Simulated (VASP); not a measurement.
Runs of VASP 6.6.1 on Rb. The structure is that of space group P6_3/mmc (No. 194), or close to it. The cells are those of the table. This isn't the form of Rb at room conditions, which is bcc.

| cell | gap on the mesh (eV) | pressure (GPa) |
| --- | --- | --- |
| a = 4.913, b = 4.913, c = 8.151 Å, angles 90.0, 90.0, 120.0°, 2 atoms | none | (a) |
| a = 5.212, b = 5.212, c = 8.648 Å, angles 90.0, 90.0, 120.0°, 2 atoms | none | -0.6 |
| a = 5.252, b = 5.252, c = 8.715 Å, angles 90.0, 90.0, 120.0°, 2 atoms | none | -0.6 |
| a = 5.130, b = 5.130, c = 8.512 Å, angles 90.0, 90.0, 120.0°, 2 atoms | none | -0.5 |

Alike in all rows: task single point; level LDA; potentials or basis VASP PAW LDA potentials, release 64 (Rb_sv); no spin polarisation; k mesh 5 × 5 × 3; cutoff (eV) 500; smearing fermi-dirac 0.05 eV.

**Question.** Estimate the missing entries.

**Answer.** (a) -0.3.

A k mesh can miss the band edges, and the runs leave out spin-orbit coupling on Rb.

A gap of «none» marks levels without a gap at the run's occupations.

Cost: 4 timed runs behind this (LDA single point; inputs of 2 atoms) took 9.2 to 47 s of wall time each, on one MPI rank of Intel Xeon (Emerald Rapids) or Intel Xeon 8481C. Launch command: `mpirun -np 1 vasp_std > vasp.out`. The hosts were shared with other jobs.
